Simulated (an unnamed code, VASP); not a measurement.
Two plane-wave programs on BaTiO3

```
Ba Ti O
1.0
     2.98925    1.72584    2.45179
    -2.98925    1.72584    2.45179
     0.00000   -3.45169    2.45179
Ba Ti O
1 1 3
Direct
  0.01393 0.01393 0.01393
  0.52679 0.52679 0.52679
  0.48411 0.96215 0.48411
  0.48411 0.48411 0.96215
  0.96215 0.48411 0.48411
```

Change from the starting cell: equal strain along all axes, cell held, atoms relaxed: +4.5 %.

Alike in both runs: functional PBE; k mesh 6 × 6 × 6; occupations gaussian, width 0.02 eV; no spin polarisation; Hubbard terms Ti d U = 4.0 eV.

The unnamed code relaxed the structure, and its values are those at the end. VASP's run is a single point on that final structure, the one shown.

|  | VASP | unnamed code |
| --- | --- | --- |
| version | VASP 6.6.1 | unnamed code |
| potentials or method | VASP PAW PBE potentials, release 64 (Ba_sv, Ti_sv, O_h) | scalar-relativistic, plane waves, PAW |
| plane-wave cutoff (eV) | 1340 | 420 |
| valence electrons in the cell | 40 | 40 |

|  | VASP | unnamed code | unnamed code less VASP |
| --- | --- | --- | --- |
| gap on the k mesh at the Fermi level (eV) | 3.20 | 3.18 | -0.019 |
| least direct gap on the mesh (eV) | 3.80 | 3.77 | -0.032 |
| pressure (GPa) | -5.9 | -8.3 | -2.49 |
| rms of the force components (eV/Å) | 0.316 | 0.000 | -0.3163 |

The programs project onto different local orbitals, so the same U acts differently, and such runs can settle in different states. The unnamed code's warnings: stress scf threshold loose.

Spin-orbit coupling is off throughout.

Time and hardware:

- unnamed code: 50 s of wall time on 1 thread of an Arm Neoverse V1, started by `dft run input.yaml --threads 1 --pin off --max-ram 2560MiB --backend cpu --events-out ev --progress --plain --runs-dir out`.

Each run was timed once on a shared host, so it is rough. The unnamed code's time covers its whole relaxation, of 7 steps. The unnamed code was a development build. These times show the scale of the cost.
